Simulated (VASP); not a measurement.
Wanted: the native input for a VASP 6.6.1 run.

```yaml
Task: single point
Functional: PBE
Potentials_or_basis: VASP PAW PBE potentials, release 64 (Zr_sv, Si)
Cutoff: 520 eV
k_mesh: 6 × 6 × 6
Occupations: gaussian, width 0.1 eV
Spin: no spin polarisation
Dipole_correction: no
Further_INCAR_settings: ALGO = Normal; EDIFF = 1e-06; NBANDS = 21
```

The structure of Zr2Si lies in POSCAR:

```
Zr2Si
1.0
    3.8383900700      0.0000000000      0.0000000000
   -1.9191950400      3.3241433100      0.0000000000
    0.0000000000      0.0000000000      3.7334512700
Zr Si
2 1
Direct
    0.3333333300      0.6666666700      0.6345633200
    0.6666666700      0.3333333300      0.6345633200
    0.0000000000      0.0000000000      0.0820479700
```

These files were run (other wordings do the same):

INCAR

```
PREC     = Accurate       # precision mode
ENCUT    = 520            # plane-wave cutoff, eV
EDIFF    = 1E-6           # SCF threshold, eV
ISMEAR   = 0              # smearing method
SIGMA    = 0.1            # smearing width, eV
LREAL    = F              # projectors in reciprocal space
LASPH    = T              # aspherical terms in the spheres
NELM     = 80             # most SCF steps
ALGO     = Normal         # electronic algorithm
ISIF     = 2              # what is computed and relaxed
LWAVE    = F              # write WAVECAR
LCHARG   = F              # write CHGCAR
GGA      = PE             # functional
NBANDS   = 21             # bands
```

KPOINTS

```
Automatic mesh
0
Gamma
  6 6 6
```

Potentials or basis: VASP PAW PBE potentials, release 64 (Zr_sv, Si).

Command:

```console
$ cat potpaw_PBE.64/Zr_sv/POTCAR potpaw_PBE.64/Si/POTCAR > POTCAR
$ mpirun -np 1 vasp_std > vasp.out
```

Results of the run:

```yaml
Pressure: 54.1 GPa
Largest_force: 0.940 eV/Å
Band_gap_on_the_k_mesh: zero (band 14 reaches 13.35 eV, above the bottom of band 15 at 11.38 eV)
```

Wall time 24 s on 1 thread of Intel Xeon 6975P-C, with other jobs on the host, peak memory 0.17 GiB.
